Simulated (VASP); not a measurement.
# Sn (Fd-3m) in VASP: further runs

Sn is run at these levels: PBE; tasks: single point.

All numbers are computed with VASP 6.6.1; they aren't measurements. Logs are shortened: lines on timing, memory, paths and dates and some standing lists are left out, and cuts for length are marked.

## 1. The cell of the first run

It takes space group Fd-3m (No. 227, cubic). Conventional cell: a = 6.658 Å, b = 6.658 Å, c = 6.658 Å, α = 90.00°, β = 90.00°, γ = 90.00°. Sn (site symmetry -43m) has 4 Sn at 2.88 Å within 3.8 Å.

## 2. Single point, PBE

Input file INCAR:

```
PREC = Accurate
ENCUT = 520
EDIFF = 1E-7
ISMEAR = 0
SIGMA = 0.1
LREAL = False
LASPH = True
NELM = 60
ALGO = Fast
ISIF = 2
LWAVE = False
LCHARG = False
GGA = PE
NBANDS = 21
```

Input file KPOINTS:

```
regular mesh
0
Gamma
  12 12 12
```

Input file POSCAR:

```
Sn
1.0
    0.0000000000      3.3290096637      3.3290096637
    3.3290096637      0.0000000000      3.3290096637
    3.3290096637      3.3290096637      0.0000000000
Sn
2
Direct
    0.2500000000      0.2500000000      0.2500000000
    0.0000000000      0.0000000000      0.0000000000
```

Potentials or basis: VASP PAW PBE potentials, release 64 (Sn_d).

Run with:

```sh
$ cat potpaw_PBE.64/Sn_d/POTCAR > POTCAR
$ mpirun -np 1 vasp_std > vasp.out
```

OUTCAR:

```text
PREC = Accurate
   ENCUT = 520
   EDIFF = 1E-7
   ISMEAR = 0
   LREAL = False
   LASPH = True
   NELM = 60
   ISIF = 2
   GGA = PE

 ion  position               nearest neighbor table
   1  0.250  0.250  0.250-   2 2.88   2 2.88   2 2.88   2 2.88
   2  0.000  0.000  0.000-   1 2.88   1 2.88   1 2.88   1 2.88

  LATTYP: Found a face centered cubic cell.
 ALAT       =     6.6580193274

  Lattice vectors:

 A1 = (   0.0000000000,   3.3290096637,   3.3290096637)
 A2 = (   3.3290096637,   0.0000000000,   3.3290096637)
 A3 = (   3.3290096637,   3.3290096637,   0.0000000000)

Analysis of symmetry for initial positions (statically):
=====================================================================
 Subroutine PRICEL returns:
 Original cell was already a primitive cell.

 Routine SETGRP: Setting up the symmetry group for a
 face centered cubic supercell.

 Subroutine GETGRP returns: Found 48 space group operations
 (whereof 24 operations were pure point group operations)
 out of a pool of 48 trial point group operations.

The static configuration has the point symmetry T_d .
 The point group associated with its full space group is O_h .

Analysis of symmetry for dynamics (positions and initial velocities):
=====================================================================
 Subroutine PRICEL returns:
 Original cell was already a primitive cell.

 Routine SETGRP: Setting up the symmetry group for a
 face centered cubic supercell.

 Subroutine GETGRP returns: Found 48 space group operations
 (whereof 24 operations were pure point group operations)
 out of a pool of 48 trial point group operations.

The dynamic configuration has the point symmetry T_d .
 The point group associated with its full space group is O_h .

 Subroutine INISYM returns: Found 48 space group operations
 (whereof 24 operations are pure point group operations),
 and found     1 'primitive' translations

----------------------------------------------------------------------------------------

                                     Primitive cell

  volume of cell :      73.7862

  direct lattice vectors                    reciprocal lattice vectors
     0.000000000  3.329009664  3.329009664    -0.150194818  0.150194818  0.150194818
     3.329009664  0.000000000  3.329009664     0.150194818 -0.150194818  0.150194818
     3.329009664  3.329009664  0.000000000     0.150194818  0.150194818 -0.150194818

  length of vectors
     4.707930616  4.707930616  4.707930616     0.260145056  0.260145056  0.260145056

  position of ions in fractional coordinates (direct lattice)
     0.250000000  0.250000000  0.250000000
     0.000000000  0.000000000  0.000000000

  ion indices of the primitive-cell ions
   primitive index   ion index
                 1           1
                 2           2

----------------------------------------------------------------------------------------

 KPOINTS: regular mesh

Automatic generation of k-mesh.
 Grid dimensions read from file:
 generate k-points for:   12   12   12

 Generating k-lattice:

  Cartesian coordinates                     Fractional coordinates (reciprocal lattice)
    -0.012516235  0.012516235  0.012516235     0.083333333  0.000000000  0.000000000
     0.012516235 -0.012516235  0.012516235     0.000000000  0.083333333  0.000000000
     0.012516235  0.012516235 -0.012516235     0.000000000  0.000000000  0.083333333

  Length of vectors
     0.021678755  0.021678755  0.021678755

  Shift w.r.t. Gamma in fractional coordinates (k-lattice)
     0.000000000  0.000000000  0.000000000

 Subroutine IBZKPT returns following result:
 ===========================================

 Found     72 irreducible k-points:

 Following reciprocal coordinates:
            Coordinates               Weight
  0.000000  0.000000  0.000000      1.000000
  0.083333  0.000000  0.000000      8.000000
  0.166667  0.000000  0.000000      8.000000
  0.250000  0.000000  0.000000      8.000000
  0.333333  0.000000  0.000000      8.000000
  0.416667  0.000000  0.000000      8.000000
[... 16 lines left out ...]
  0.500000  0.166667  0.000000     24.000000
 -0.416667  0.166667  0.000000     24.000000
 [... further k-points ...]
   k-points           NKPTS =     72   k-points in BZ     NKDIM =     72   number of bands    NBANDS=     21
   number of dos      NEDOS =    301   number of ions     NIONS =      2
   total plane-waves  NPLWV =  46656
   dimension x,y,z NGX =    36 NGY =   36 NGZ =   36
   dimension x,y,z NGXF=    72 NGYF=   72 NGZF=   72
   ions per type =               2
   NGX,Y,Z   is equivalent  to a cutoff of  12.71, 12.71, 12.71 a.u.
   NGXF,Y,Z  is equivalent  to a cutoff of  25.42, 25.42, 25.42 a.u.
 SYSTEM =  unknown system
   PREC   = accura    normal or accurate (medium, high low for compatibility)
   ISTART =      0    job   : 0-new  1-cont  2-samecut
   ICHARG =      2    charge: 1-file 2-atom 10-const
   ISPIN  =      1    spin polarized calculation?
   LNONCOLLINEAR =      F non collinear calculations
   LSORBIT =      F    spin-orbit coupling
   LASPH  =      T    aspherical Exc in radial PAW
   ENCUT  =  520.0 eV  38.22 Ry    6.18 a.u.   8.75  8.75  8.75*2*pi/ulx,y,z
   NELM   =     60;   NELMIN=  2; NELMDL= -5     # of ELM steps
   EDIFF  = 0.1E-06   stopping-criterion for ELM
   LREAL  =      F    real-space projection
   EDIFFG = 0.1E-05   stopping-criterion for IOM
   NSW    =      0    number of steps for IOM
   IBRION =     -1    ionic relax: 0-MD 1-quasi-New 2-CG
   NFREE  =      0    steps in history (QN), initial steepest desc. (CG)
   ISIF   =      2    stress and relaxation
   ISYM   =      2    0-nonsym 1-usesym 2-fastsym
   POTIM  = 0.5000    time-step for ionic-motion
   TEBEG  =    0.0;   TEEND  =   0.0 temperature during run
   PSTRESS=    0.0 pullay stress
   NELECT =      28.0000    total number of electrons
   NUPDOWN=      -1.0000    fix difference up-down
   EMIN   =  10.00;   EMAX   =-10.00  energy-range for DOS
   EFERMI =   0.00;   METHOD = LEGACY
   ISMEAR =     0;   SIGMA  =   0.10  broadening in eV -4-tet -1-fermi 0-gaus
   EFERMI_NEDOS =   21; number of points for ismear=-14 and -15
   IALGO  =     68    algorithm
   IMIX   =      4    mixing-type and parameters
     AMIX     =   0.40;   BMIX     =  1.00
     AMIX_MAG =   1.60;   BMIX_MAG =  1.00
  volume/ion in A,a.u.               =      36.89       248.97
  Fermi-wavevector in a.u.,A,eV,Ry     =   1.185230  2.239759 19.113042  1.404769
  Thomas-Fermi vector in A             =   2.321427
   LORBIT       =      0    0 simple, 1 ext, 2 COOP (PROOUT), +10 PAW based schemes
   GGA     = PE    functional components
   LHFCALC =     F    Hartree Fock is set to
   AEXX    =    0.0000 exact exchange contribution
   IVDW    =     0    specifies the selected vdW correction
   LEPSILON=     F    determine dielectric tensor
   LRPA    =     F    only Hartree local field effects (RPA)
 non-spin polarized calculation
 RMM-DIIS sequential band-by-band and
 Gauss-broadening in eV      SIGMA  =   0.10
  energy-cutoff  :      520.00
  volume of cell :       73.79
 maximum number of plane-waves:      2012
   NGX = 17   NGY = 17   NGZ = 17

 number of electron      28.0000008 magnetization

 Free energy of the ion-electron system (eV)
  ---------------------------------------------------
  ext. energy  EPLUGINS =         0.00000000
  ---------------------------------------------------
  free energy    TOTEN  =        -7.69321646 eV

  energy without entropy =       -7.69191729  energy(sigma->0) =       -7.69256688

 E-fermi :   4.8354     XC(G=0):  -8.5443

 val. band max:        4.8216748996   @ k =   0.0833   0.0000   0.0000
 cond. band min:       4.8788556440   @ k =   0.3333   0.0000   0.0000
 fundamental gap:      0.0571807444
 Fermi energy:         4.8354492225

 k-point     1 :       0.0000    0.0000    0.0000
  band No.  band energies     occupation
      1     -16.6906      2.00000
      2     -16.6906      2.00000
      3     -16.6906      2.00000
      4     -16.6409      2.00000
      5     -16.6409      2.00000
      6     -16.3895      2.00000
[... 13 lines left out ...]
     20      12.6393      0.00000
     21      12.6394      0.00000

 k-point     2 :       0.0833    0.0000    0.0000
  band No.  band energies     occupation
      1     -16.6950      2.00000
      2     -16.6950      2.00000
      3     -16.6891      2.00000
      4     -16.6349      2.00000
      5     -16.6349      2.00000
      6     -16.4030      2.00000
[... 13 lines left out ...]
     20      12.1248      0.00000
     21      12.1248      0.00000

 k-point     3 :       0.1667    0.0000    0.0000
  band No.  band energies     occupation
      1     -16.7035      2.00000
      2     -16.7035      2.00000
      3     -16.6851      2.00000
      4     -16.6222      2.00000
      5     -16.6222      2.00000
      6     -16.4169      2.00000
[... 13 lines left out ...]
     20      11.7038      0.00000
     21      11.7038      0.00000

 k-point     4 :       0.2500    0.0000    0.0000
  band No.  band energies     occupation
      1     -16.7111      2.00000
      2     -16.7111      2.00000
      3     -16.6795      2.00000
      4     -16.6092      2.00000
      5     -16.6092      2.00000
      6     -16.4285      2.00000
[... 13 lines left out ...]
     20      11.6627      0.00000
     21      11.6627      0.00000

 k-point     5 :       0.3333    0.0000    0.0000
  band No.  band energies     occupation
      1     -16.7164      2.00000
      2     -16.7164      2.00000
      3     -16.6736      2.00000
      4     -16.5993      2.00000
      5     -16.5993      2.00000
      6     -16.4367      2.00000
[... 13 lines left out ...]
     20      12.0658      0.00000
     21      12.0658      0.00000
[... 382 lines left out ...]
     20      12.3920      0.00000
     21      13.0218      0.00000

 k-point    22 :       0.4167    0.1667    0.0000
  band No.  band energies     occupation
      1     -16.7333      2.00000
      2     -16.7205      2.00000
      3     -16.6591      2.00000
      4     -16.5881      2.00000
      5     -16.5655      2.00000
      6     -16.4865      2.00000
[... 13 lines left out ...]
     20      12.7506      0.00000
     21      13.5345      0.00000

 k-point    23 :       0.5000    0.1667    0.0000
  band No.  band energies     occupation
      1     -16.7383      2.00000
      2     -16.7244      2.00000
      3     -16.6465      2.00000
      4     -16.5778      2.00000
      5     -16.5685      2.00000
      6     -16.4799      2.00000
[... 13 lines left out ...]
     20      13.2198      0.00000
     21      13.5247      0.00000

 k-point    24 :      -0.4167    0.1667    0.0000
  band No.  band energies     occupation
      1     -16.7389      2.00000
      2     -16.7266      2.00000
      3     -16.6405      2.00000
      4     -16.5784      2.00000
      5     -16.5708      2.00000
      6     -16.4648      2.00000
[... 13 lines left out ...]
     20      12.5318      0.00000
     21      12.7385      0.00000

 [... further k-points ...]

------------------------ aborting loop because EDIFF is reached ----------------------------------------

  FORCE on cell =-STRESS in cart. coord.  units (eV):
  Direction    XX          YY          ZZ          XY          YZ          ZX
  --------------------------------------------------------------------------------------
  -------------------------------------------------------------------------------------
  Total       -0.0396103     -0.0396103     -0.0396103     -0.0000000      0.0000000      0.0000000
  in kB       -0.8600897     -0.8600897     -0.8600897     -0.0000000      0.0000000      0.0000000
  external PRESSURE =      -0.8600897 kB  Pullay stress =       0.0000000 kB

 VOLUME and BASIS-vectors are now :
 -----------------------------------------------------------------------------
  energy-cutoff  :      520.00
  volume of cell :       73.79
      direct lattice vectors                 reciprocal lattice vectors
     0.000000000  3.329009664  3.329009664    -0.150194818  0.150194818  0.150194818
     3.329009664  0.000000000  3.329009664     0.150194818 -0.150194818  0.150194818
     3.329009664  3.329009664  0.000000000     0.150194818  0.150194818 -0.150194818

 POSITION                                       TOTAL-FORCE (eV/Angst)
 -----------------------------------------------------------------------------------
      1.66450      1.66450      1.66450         0.000000      0.000000      0.000000
      0.00000      0.00000      0.00000        -0.000000     -0.000000     -0.000000
 -----------------------------------------------------------------------------------
    total drift:                                0.000000      0.000000      0.000000

  FREE ENERGIE OF THE ION-ELECTRON SYSTEM (eV)
  ---------------------------------------------------
  free  energy   TOTEN  =        -7.6932164591 eV

  energy  without entropy=       -7.6919172935  energy(sigma->0) =       -7.69256688
```

Run time: 95 s. Hardware: 1 thread of Intel Xeon Platinum 8259CL at 2.50GHz (Skylake/Cascade Lake), shared host; peak memory 0.25 GiB.

What came out:

* Free energy: -7.6932 eV
* Pressure: -0.1 GPa
* Band gap on the k mesh: zero (band 14 reaches 4.95 eV, above the bottom of band 15 at 4.71 eV)

Caveat: spin-orbit coupling is left out, which moves the levels of the heavy elements.

## 3. Single point, PBE

Input file INCAR:

```
SYSTEM = Sn
PREC     = Accurate       ! precision mode
ENCUT    = 520            ! plane-wave cutoff, eV
EDIFF    = 1E-7           ! SCF threshold, eV
ISMEAR   = 0              ! smearing method
SIGMA    = 0.1            ! smearing width, eV
LREAL    = .FALSE.        ! projectors in reciprocal space
LASPH    = .TRUE.         ! aspherical terms in the spheres
NELM     = 80             ! most SCF steps
ALGO     = Fast           ! electronic algorithm
ISIF     = 2              ! what is computed and relaxed
LWAVE    = .FALSE.        ! write WAVECAR
LCHARG   = .FALSE.        ! write CHGCAR
GGA      = PE             ! functional
NBANDS   = 21             ! bands
```

Input file KPOINTS:

```
Automatic mesh
0
G
  12 12 12
  0 0 0
```

POSCAR is that of step 2.

Potentials or basis: VASP PAW PBE potentials, release 64 (Sn_d).

Run with:

```sh
$ cat potpaw_PBE.64/Sn_d/POTCAR > POTCAR
$ mpirun -np 1 vasp_std > vasp.out
```

Wall time 1.7 min (1 thread of Intel Xeon Platinum 8259CL at 2.50GHz (Skylake/Cascade Lake), shared host); peak memory 0.25 GiB.

Results (log left out):

| Property | Result |
| --- | --- |
| Free energy | -7.6932 eV |
| Pressure | -0.1 GPa |
| Band gap on the k mesh | zero (band 14 reaches 4.95 eV, above the bottom of band 15 at 4.71 eV) |

Levels at points of the mesh, in eV from the Fermi level:
| k point | band 12 | band 13 | band 14 | band 15 | band 16 | band 17 |
| --- | --- | --- | --- | --- | --- | --- |
| (0.00, 0.00, 0.00) | -1.14 | 0.11 | 0.11 | 0.11 | 2.17 | 2.17 |
| (0.50, 0.00, 0.00) | -6.01 | -0.98 | -0.98 | -0.12 | 3.22 | 3.22 |
| (0.50, 0.50, 0.00) | -7.24 | -2.20 | -2.20 | 0.93 | 0.93 | 7.27 |

Caveat: spin-orbit coupling is left out, which moves the levels of the heavy elements.

(Part 1 of 2 ends here.)
